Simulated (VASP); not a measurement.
# Cd2Cu2O (R-3m) in VASP: single point with PBE

Aim: the single point of Cd2Cu2O with PBE.

All numbers are computed with VASP 6.6.1; they aren't measurements. Logs are shortened: lines on timing, memory, paths and dates and some standing lists are left out, and cuts for length are marked.

## (1) The cell of the first run

It takes space group R-3m (No. 166, trigonal). Conventional cell: a = 4.718 Å, b = 4.718 Å, c = 12.262 Å, α = 90.00°, β = 90.00°, γ = 120.00°. Within 3.1 Å of Cd (site symmetry 3m) lie 1 O at 2.23 Å and 7 Cu at 2.67 to 3.07 Å and 3 Cd at 2.75 Å. Cu (site symmetry 3m) has 4 Cu at 2.45 to 3.18 Å and 7 Cd at 2.67 to 3.07 Å and 3 O at 2.84 Å within 3.2 Å. O (site symmetry -3m) has 2 Cd at 2.23 Å and 6 Cu at 2.84 Å within 2.9 Å.

The cell was generated, and may not be a known phase.

## (2) Single point, PBE, collinear spin

INCAR

```
SYSTEM = Cd2Cu2O
PREC     = Accurate       ! precision mode
ENCUT    = 520            ! plane-wave cutoff, eV
EDIFF    = 1E-6           ! SCF threshold, eV
ISMEAR   = 0              ! smearing method
SIGMA    = 0.2            ! smearing width, eV
LREAL    = .FALSE.        ! projectors in reciprocal space
LASPH    = .TRUE.         ! aspherical terms in the spheres
NELM     = 150            ! most SCF steps
ALGO     = Normal         ! electronic algorithm
ISIF     = 2              ! what is computed and relaxed
LWAVE    = .FALSE.        ! write WAVECAR
LCHARG   = .FALSE.        ! write CHGCAR
ISPIN    = 2              ! spin polarisation
MAGMOM   = 0 0 1 1 0      ! initial moments
LORBIT   = 11             ! projections on sites
LMAXMIX  = 4              ! l up to which the mixer works
GGA      = PE             ! functional
NBANDS   = 38             ! bands
```

KPOINTS

```
Automatic mesh
0
G
  4 4 4
  0 0 0
```

POSCAR

```
Cd2Cu2O
1.0
    2.3589824618      1.3619591593      4.0874456070
   -2.3589824618      1.3619591593      4.0874456070
    0.0000000000     -2.7239183186      4.0874456070
Cd Cu O
2 2 1
Direct
    0.3180950611      0.3180950611      0.3180950611
    0.6819049389      0.6819049389      0.6819049389
    0.9000438292      0.9000438292      0.9000438292
    0.0999561708      0.0999561708      0.0999561708
    0.5000000000      0.5000000000      0.5000000000
```

Potentials or basis: VASP PAW PBE potentials, release 64 (Cd, Cu, O).

Run with:

```sh
$ cat potpaw_PBE.64/Cd/POTCAR potpaw_PBE.64/Cu/POTCAR potpaw_PBE.64/O/POTCAR > POTCAR
$ mpirun -np 1 vasp_std > vasp.out
```

OUTCAR:

```text
SYSTEM = Cd2Cu2O
   PREC = Accurate
   ENCUT = 520
   EDIFF = 1E-6
   ISMEAR = 0
   LREAL = .FALSE.
   LASPH = .TRUE.
   NELM = 150
   ISIF = 2
   ISPIN = 2
   LORBIT = 11
   GGA = PE

 ion  position               nearest neighbor table
   1  0.318  0.318  0.318-   5 2.23   4 2.67   2 2.75   2 2.75   2 2.75   3 2.92   3 2.92   3 2.92
                             4 3.07   4 3.07   4 3.07
   2  0.682  0.682  0.682-   5 2.23   3 2.67   1 2.75   1 2.75   1 2.75   4 2.92   4 2.92   4 2.92
                             3 3.07   3 3.07   3 3.07
   3  0.900  0.900  0.900-   4 2.45   2 2.67   1 2.92   1 2.92   1 2.92   2 3.07   2 3.07   2 3.07

   4  0.100  0.100  0.100-   3 2.45   1 2.67   2 2.92   2 2.92   2 2.92   1 3.07   1 3.07   1 3.07

   5  0.500  0.500  0.500-   1 2.23   2 2.23

  LATTYP: Found a trigonal (rhomboedric) cell.
 ALAT       =     4.9119184233
 COS(alpha) =     0.5387067190

  Lattice vectors:

 A1 = (   2.3589824618,   1.3619591593,   4.0874456070)
 A2 = (  -2.3589824618,   1.3619591593,   4.0874456070)
 A3 = (   0.0000000000,  -2.7239183186,   4.0874456070)

Analysis of symmetry for initial positions (statically):
=====================================================================
 Subroutine PRICEL returns:
 Original cell was already a primitive cell.

 Routine SETGRP: Setting up the symmetry group for a
 trigonal (rhombohedral) supercell.

 Subroutine GETGRP returns: Found 12 space group operations
 (whereof 12 operations were pure point group operations)
 out of a pool of 12 trial point group operations.

The static configuration has the point symmetry D_3d.

Analysis of symmetry for dynamics (positions and initial velocities):
=====================================================================
 Subroutine PRICEL returns:
 Original cell was already a primitive cell.

 Routine SETGRP: Setting up the symmetry group for a
 trigonal (rhombohedral) supercell.

 Subroutine GETGRP returns: Found 12 space group operations
 (whereof 12 operations were pure point group operations)
 out of a pool of 12 trial point group operations.

The dynamic configuration has the point symmetry D_3d.

Analysis of structural, dynamic, and magnetic symmetry:
=====================================================================
 Subroutine PRICEL returns:
 Original cell was already a primitive cell.

 Routine SETGRP: Setting up the symmetry group for a
 trigonal (rhombohedral) supercell.

 Subroutine GETGRP returns: Found 12 space group operations
 (whereof 12 operations were pure point group operations)
 out of a pool of 12 trial point group operations.

The overall configuration has the point symmetry D_3d.
[... 127 lines left out ...]
  volume of cell :       78.79
 maximum number of plane-waves:      2140
 NGX is ok and might be reduce to    40

 number of electron      52.0000009 magnetization      -0.0088138

 number of electron      52.0000009 magnetization       0.0062626

 Free energy of the ion-electron system (eV)
  ---------------------------------------------------
  ext. energy  EPLUGINS =         0.00000000
  ---------------------------------------------------
  free energy    TOTEN  =       -12.81172987 eV

  energy without entropy =      -12.72852351  energy(sigma->0) =      -12.77012669

 E-fermi :   3.6579     XC(G=0): -11.3268

 val. band max:        3.6552413294   @ k =  -0.2500   0.5000   0.2500
 cond. band min:       3.6657933653   @ k =   0.5000   0.5000   0.0000
 fundamental gap:      0.0105520359
 Fermi energy:         3.6578825150

 spin component 1

 k-point     1 :       0.0000    0.0000    0.0000
  band No.  band energies     occupation
      1     -13.5721      1.00000
      2      -5.5358      1.00000
      3      -5.3966      1.00000
      4      -5.3966      1.00000
      5      -5.3722      1.00000
      6      -5.3722      1.00000
[... 522 lines left out ...]
     37      14.9651      0.00000
     38      15.7036      0.00000
 Fermi energy:         3.6578825150

 spin component 2

 k-point     1 :       0.0000    0.0000    0.0000
  band No.  band energies     occupation
      1     -13.5664      1.00000
      2      -5.5355      1.00000
      3      -5.3964      1.00000
      4      -5.3964      1.00000
      5      -5.3720      1.00000
      6      -5.3720      1.00000
[... 522 lines left out ...]
     37      14.9654      0.00000
     38      15.7042      0.00000

------------------------ aborting loop because EDIFF is reached ----------------------------------------

  FORCE on cell =-STRESS in cart. coord.  units (eV):
  Direction    XX          YY          ZZ          XY          YZ          ZX
  --------------------------------------------------------------------------------------
  -------------------------------------------------------------------------------------
  Total       -0.1491124     -0.1491124      0.7484334      0.0000000      0.0000000     -0.0000000
  in kB       -3.0320225     -3.0320225     15.2184947      0.0000000      0.0000000     -0.0000000
  external PRESSURE =       3.0514832 kB  Pullay stress =       0.0000000 kB

 VOLUME and BASIS-vectors are now :
 -----------------------------------------------------------------------------
  energy-cutoff  :      520.00
  volume of cell :       78.79
      direct lattice vectors                 reciprocal lattice vectors
     2.358982462  1.361959159  4.087445607     0.211955794  0.122372735  0.081550525
    -2.358982462  1.361959159  4.087445607    -0.211955794  0.122372735  0.081550525
     0.000000000 -2.723918319  4.087445607     0.000000000 -0.244745469  0.081550525

 POSITION                                       TOTAL-FORCE (eV/Angst)
 -----------------------------------------------------------------------------------
      0.00000      0.00000      3.90059        -0.000000      0.000000     -0.068555
      0.00000      0.00000      8.36175        -0.000000      0.000000      0.068555
      0.00000      0.00000     11.03664        -0.000000     -0.000000     -0.037752
      0.00000      0.00000      1.22570        -0.000000      0.000000      0.037752
      0.00000      0.00000      6.13117         0.000000      0.000000      0.000000
 -----------------------------------------------------------------------------------
    total drift:                                0.000000      0.000000     -0.000000

  FREE ENERGIE OF THE ION-ELECTRON SYSTEM (eV)
  ---------------------------------------------------
  free  energy   TOTEN  =       -12.8117298695 eV

  energy  without entropy=      -12.7285235088  energy(sigma->0) =      -12.77012669

 total charge

# of ion       s       p       d       tot
------------------------------------------
    1        0.514   0.330   9.511  10.356
    2        0.514   0.330   9.511  10.356
    3        0.369   0.212   9.221   9.802
    4        0.369   0.212   9.221   9.802
    5        1.606   3.220   0.000   4.826
--------------------------------------------------
tot          3.372   4.305  37.463  45.140

 magnetization (x)

# of ion       s       p       d       tot
------------------------------------------
    1        0.000   0.000   0.000   0.000
    2        0.000   0.000   0.000   0.000
    3        0.000   0.000   0.000   0.001
    4        0.000   0.000   0.000   0.001
    5        0.000   0.003   0.000   0.003
--------------------------------------------------
tot          0.001   0.003   0.001   0.005
```

OSZICAR:

```text
N       E                     dE             d eps       ncg     rms          rms(c)
DAV:   1     0.524410527287E+03    0.52441E+03   -0.24190E+04  1976   0.185E+03
DAV:   2     0.405721935143E+02   -0.48384E+03   -0.45049E+03  2018   0.425E+02
DAV:   3    -0.151283154291E+02   -0.55701E+02   -0.51984E+02  2272   0.155E+02
DAV:   4    -0.173609784110E+02   -0.22327E+01   -0.22172E+01  2462   0.319E+01
DAV:   5    -0.173909571398E+02   -0.29979E-01   -0.29975E-01  2202   0.341E+00    0.190E+01
DAV:   6    -0.198699537433E+02   -0.24790E+01   -0.35671E+01  2808   0.111E+02    0.201E+01
DAV:   7    -0.132263135644E+02    0.66436E+01   -0.27789E+01  2616   0.746E+01    0.663E+00
DAV:   8    -0.129412454836E+02    0.28507E+00   -0.21532E+00  2704   0.132E+01    0.488E+00
DAV:   9    -0.128864190566E+02    0.54826E-01   -0.82886E-01  2654   0.834E+00    0.343E+00
DAV:  10    -0.128449682105E+02    0.41451E-01   -0.55946E-01  3364   0.416E+00    0.165E+00
DAV:  11    -0.128115725583E+02    0.33396E-01   -0.11430E-01  2780   0.572E+00    0.403E-01
DAV:  12    -0.128116626911E+02   -0.90133E-04   -0.14608E-02  2742   0.130E+00    0.154E-01
DAV:  13    -0.128117261699E+02   -0.63479E-04   -0.87145E-04  2912   0.361E-01    0.676E-02
DAV:  14    -0.128117941512E+02   -0.67981E-04   -0.31022E-04  2636   0.319E-01    0.803E-02
DAV:  15    -0.128117306572E+02    0.63494E-04   -0.14276E-04  3236   0.145E-01    0.160E-02
DAV:  16    -0.128117301574E+02    0.49981E-06   -0.32418E-05  2880   0.656E-02    0.757E-03
DAV:  17    -0.128117298695E+02    0.28783E-06   -0.19559E-06  1352   0.846E-03
   1 F= -.12811730E+02 E0= -.12770127E+02  d E =-.832064E-01  mag=     0.0050
```

It took 52 s on 1 thread of Intel Xeon 6975P-C (Granite Rapids), shared host; peak memory 0.31 GiB.

What came out:

| Item | Value |
| --- | --- |
| Free energy | -12.8117 eV |
| Pressure | 0.3 GPa |
| Largest force | 0.069 eV/Å |
| Band gap on the k mesh | zero (filled and empty bands overlap) |
| Net moment | 0.01 μB per cell |
| Valence electrons inside the program's atomic spheres | Cd 10.36; Cu 9.80; O 4.83 |

Forces in eV/Å, atoms in the order of the input:
```
Cd   0.000  0.000 -0.069
Cd   0.000  0.000  0.069
Cu   0.000  0.000 -0.038
Cu   0.000  0.000  0.038
O    0.000  0.000  0.000
```

Levels at points of the mesh, in eV from the Fermi level:
Spin up:
```
           k point  band 22  band 23  band 24  band 25  band 26  band 27  band 28  band 29  band 30  band 31
(0.00, 0.00, 0.00)    -2.09    -1.98    -1.49    -1.49     2.35     3.04     3.13     3.13     4.08     4.75
(0.50, 0.00, 0.00)    -2.12    -2.04    -1.95    -1.56    -0.63     1.42     1.83     2.87     4.85     5.68
(0.50, 0.50, 0.00)    -2.17    -2.06    -1.93    -1.89    -0.08     0.01     1.45     2.60     3.97     9.60
(0.50, 0.50, 0.50)    -1.93    -1.84    -1.43    -1.43    -1.00     2.53     2.53     2.83     4.28     4.28
```
Spin down:
| k point | band 24 | band 25 | band 26 | band 27 | band 28 | band 29 |
| --- | --- | --- | --- | --- | --- | --- |
| (0.00, 0.00, 0.00) | -1.48 | -1.48 | 2.35 | 3.04 | 3.13 | 3.13 |
| (0.50, 0.00, 0.00) | -1.95 | -1.55 | -0.62 | 1.42 | 1.83 | 2.87 |
| (0.50, 0.50, 0.00) | -1.93 | -1.89 | -0.08 | 0.01 | 1.45 | 2.60 |
| (0.50, 0.50, 0.50) | -1.42 | -1.42 | -0.99 | 2.53 | 2.53 | 2.83 |

Caveat: the k points lie up to 0.41 Å⁻¹ apart, too coarse for converged energies and pressures of a metal. With open d or f shells a metallic result of PBE can be an artefact of self-interaction; +U or a hybrid may open a gap.
